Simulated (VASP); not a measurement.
Here is a VASP 6.6.1 calculation.

File INCAR:

```
  ALGO = Fast
  EDIFF = 1E-6
  ENCUT = 520
  GGA = PS
  ISIF = 2
  ISMEAR = 0
  LASPH = True
  LCHARG = False
  LREAL = False
  LWAVE = False
  NBANDS = 18
  NELM = 80
  PREC = Accurate
  SIGMA = 0.15
```

KPOINTS

```
k-points
0
Gamma
  12 12 12
```

Contents of POSCAR:

```
TiAl3
1.0
    3.9483448106      0.0000000000      0.0000000000
    0.0000000000      3.9483448106      0.0000000000
    0.0000000000      0.0000000000      3.9483448106
Ti Al
1 3
Direct
   -0.0292451798     -0.0292451798     -0.0292451798
    0.5000000000      0.5000000000      0.0000000000
    0.5000000000      0.0000000000      0.5000000000
    0.0000000000      0.5000000000      0.5000000000
```

Potentials or basis: VASP PAW PBE potentials, release 64 (Ti_sv, Al).

Run with:

```console
$ cat potpaw_PBE.64/Ti_sv/POTCAR potpaw_PBE.64/Al/POTCAR > POTCAR
$ mpirun -np 1 vasp_std > vasp.out
```

Task: What does it give for the band gap on the k mesh?

Result: Zero (an odd number of electrons rules out a gap without spin polarisation).

Task: Predict the pressure.

Result: 1.4 GPa.

Task: Estimate the largest force.

Result: 1.929 eV/Å.

Forces in eV/Å, atoms in the order of the input:
```
Ti   1.113  1.113  1.113
Al  -0.502 -0.502 -0.110
Al  -0.502 -0.110 -0.502
Al  -0.110 -0.502 -0.502
```

Caveat: the cell differs from its parent crystal (atom 1 (Ti) moved -0.200 Å along Cartesian [1 1 1]); the PAW data sets were made with another functional, which shifts forces and pressure a little.

Timing: the PBEsol single point behind this (4 atoms in its input) took 5.1 min on one MPI rank of Intel Xeon Platinum 8375C (Ice Lake). The host was shared with other jobs.
